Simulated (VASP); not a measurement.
Here is a VASP 6.6.1 calculation.

INCAR

```
SYSTEM = LiH
PREC = Accurate
ENCUT = 750
EDIFF = 1E-6
ISMEAR = 0
SIGMA = 0.01
LREAL = .False.
LASPH = .True.
NELM = 120
ALGO = Normal
ISIF = 2
LWAVE = .False.
LCHARG = .False.
GGA = PS
NBANDS = 9
GGA_COMPAT = .False.
```

File KPOINTS:

```
regular mesh
0
Gamma
  6 6 6
  0 0 0
```

The input POSCAR:

```
LiH
1.0
    0.0000000000      1.9984726920      1.9984726920
    1.9984726920      0.0000000000      1.9984726920
    1.9984726920      1.9984726920      0.0000000000
Li H
1 1
Direct
    0.0000000000      0.0000000000      0.0000000000
    0.5000000000      0.5000000000      0.5000000000
```

Potentials or basis: VASP PAW PBE potentials, release 64 (Li_sv, H).

The run is started by

```bash
$ cat potpaw_PBE.64/Li_sv/POTCAR potpaw_PBE.64/H/POTCAR > POTCAR
$ mpirun -np 1 vasp_std > vasp.out
```

(1) Predict the pressure.

(2) What does it give for the band gap on the k mesh?

Results:

(1) -0.5 GPa.

(2) 2.74 eV.

Caveat: the k points lie up to 0.45 Å⁻¹ apart; the PAW data sets were made with another functional, which shifts forces and pressure a little.

Run time: the PBEsol single point behind this (2 atoms in its input) took 3.7 s of wall time on one MPI rank of AMD EPYC 7R13 (Zen 3). The host was shared with other jobs, which can slow a run.
